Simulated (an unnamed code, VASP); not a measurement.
Two plane-wave programs on ZrSeO

Contents of POSCAR:

```
ZrSeO
1.0
    3.3919772646      0.0000000000      0.0000000000
   -1.6959886323      2.9375384802      0.0000000000
    0.0000000000      0.0000000000     30.5140060408
Zr O Se
1 1 1
Direct
    0.3333333333      0.6666666667      0.3052947025
    0.6666666667      0.3333333333      0.3354468671
    0.6666666667      0.3333333333      0.2440980008
```

Contents of INCAR.step1:

```
PREC = Accurate
ENCUT = 520
EDIFF = 1E-5
ISMEAR = 0
SIGMA = 0.01
LREAL = F
LASPH = T
NELM = 120
ALGO = Normal
ISIF = 2
LWAVE = T
LCHARG = F
LDIPOL = T
IDIPOL = 3
DIPOL = 0.5 0.5 0.295
GGA = PE
NBANDS = 19
GGA_COMPAT = F
NELMDL = -8
```

File INCAR.step2:

```
PREC = Accurate
ENCUT = 520
EDIFF = 1E-6
ISMEAR = 0
SIGMA = 0.01
LREAL = F
LASPH = T
NELM = 120
ALGO = Normal
ISIF = 2
LWAVE = F
LCHARG = F
LDIPOL = T
IDIPOL = 3
DIPOL = 0.5 0.5 0.295
GGA = PE
LHFCALC = T
HFSCREEN = 0.2079
PRECFOCK = Normal
ISTART = 1
NBANDS = 19
GGA_COMPAT = F
```

File KPOINTS:

```
regular mesh
0
Gamma
  6 6 1
```

Input for the unnamed code:

```yaml
crystal:
  lattice:
    - [3.3919772646, 0.0, 0.0]
    - [-1.6959886323, 2.9375384802, 0.0]
    - [0.0, 0.0, 30.5140060408]
  atoms:
    - { symbol: Zr, position: [0.3333333333, 0.6666666667, 0.3052947025] }
    - { symbol: O, position: [0.6666666667, 0.3333333333, 0.3354468671] }
    - { symbol: Se, position: [0.6666666667, 0.3333333333, 0.2440980008] }
  periodic: [true, true, false]
kpoints:
  mp_grid: { grid: [6, 6, 1] }
  band_path:
    path:
      - [0.0, 0.0, 0.0]
      - [0.5, 0.0, 0.0]
      - [0.3333333333, 0.3333333333, 0.0]
      - [0.4, 0.0, 0.0]
    npoints: 1
hamiltonian:
  xc: hse06
scf:
  occupations: { method: fixed }
  n_extra_bands: 4
output:
  forces: true
  stress: true
  eigenvalues: true
```

Alike in both runs: task single point; functional HSE06; k mesh 6 × 6 × 1; no spin polarisation.

|  | VASP | unnamed code |
| --- | --- | --- |
| version | VASP 6.6.1 | unnamed code |
| potentials or method | VASP PAW PBE potentials, release 64 (Zr_sv, O, Se) | plane waves, PAW |
| plane-wave cutoff (eV) | 520 | 420 |
| occupations | gaussian, width 0.01 eV | fixed |
| valence electrons in the cell | 24 | 34 |

|  | VASP | unnamed code | unnamed code less VASP |
| --- | --- | --- | --- |
| gap on the k mesh at the Fermi level (eV) | 1.29 | 1.29 | -0.006 |
| rms of the force components (eV/Å) | 0.099 | 0.097 | -0.0017 |

Atom by atom the forces differ by 0.013 eV/Å (rms over components). VASP's potentials hold 24 valence electrons a cell and the unnamed code's 34, so a difference there can come from the potentials and not from the codes. The unnamed code's warnings: stress exchange threshold loose, stress scf threshold loose.

Cost of the runs:

|  | unnamed code | VASP |
| --- | --- | --- |
| wall time | 73 s | not given |
| run on | 2 threads | 1 core |
| processor | AMD EPYC 7R13 (Zen 3) | Intel Xeon Platinum 8559C (Emerald Rapids) |
| GPUs | 1 NVIDIA H100 GPU | none |
| launch command | not recorded | `mpirun -np 1 vasp_std > vasp.out` |

Each time is that of a single run on a host shared with other jobs, which can slow it. A run may also have computed things that aren't shown. The unnamed code was a development build.
